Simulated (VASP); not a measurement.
Write the native input for VASP 6.6.1 that does the following.

```yaml
Task: single point
Functional: PBE
Potentials_or_basis: VASP PAW PBE potentials, release 64 (Co_sv, Mo_sv)
Cutoff: 690 eV
k_mesh: 6 × 6 × 6
Occupations: gaussian, width 0.1 eV
Spin: collinear spin, ferromagnetic start
Starting_moments: "[1.13, 1.13, 0.0] μB"
Dipole_correction: no
Further_INCAR_settings: ALGO = Normal; EDIFF = 1e-06; NBANDS = 35
```

The structure of Co2Mo lies in POSCAR:

```
Co2Mo
1.0
    4.0999991112      0.0000000000      0.0000000000
   -2.0499995556      3.5507033858      0.0000000000
    0.0000000000      0.0000000000      2.5445930395
Co Mo
2 1
Direct
    0.3333333333      0.6666666667      0.5000000000
    0.6666666667      0.3333333333      0.5000000000
    0.0000000000      0.0000000000      0.0000000000
```

The input as run:

INCAR

```
SYSTEM = Co2Mo
PREC = Accurate
ENCUT = 690
EDIFF = 1E-6
ISMEAR = 0
SIGMA = 0.1
LREAL = .False.
LASPH = .True.
NELM = 200
ALGO = Normal
ISIF = 2
LWAVE = .False.
LCHARG = .False.
ISPIN = 2
MAGMOM = 1.13 1.13 0
LORBIT = 11
LMAXMIX = 4
GGA = PE
NBANDS = 35
GGA_COMPAT = .False.
```

KPOINTS

```
regular mesh
0
Gamma
  6 6 6
  0 0 0
```

Potentials or basis: VASP PAW PBE potentials, release 64 (Co_sv, Mo_sv).

Command:

```sh
$ cat potpaw_PBE.64/Co_sv/POTCAR potpaw_PBE.64/Mo_sv/POTCAR > POTCAR
$ mpirun -np 1 vasp_std > vasp.out
```

It gave:

```json
{
 "Pressure": "-0.6 GPa",
 "Net moment": "2.32 μB per cell",
 "Site moments": "Co +1.23; Mo -0.14 μB",
 "Valence electrons inside the program's atomic spheres": "Co 15.08; Mo 12.52"
}
```

Caveat: the k points lie up to 0.41 Å⁻¹ apart.

It took 2.6 min on 1 thread of AMD EPYC 7R43 64-Core Processor (Zen 3), on a shared host, peak memory 0.21 GiB.
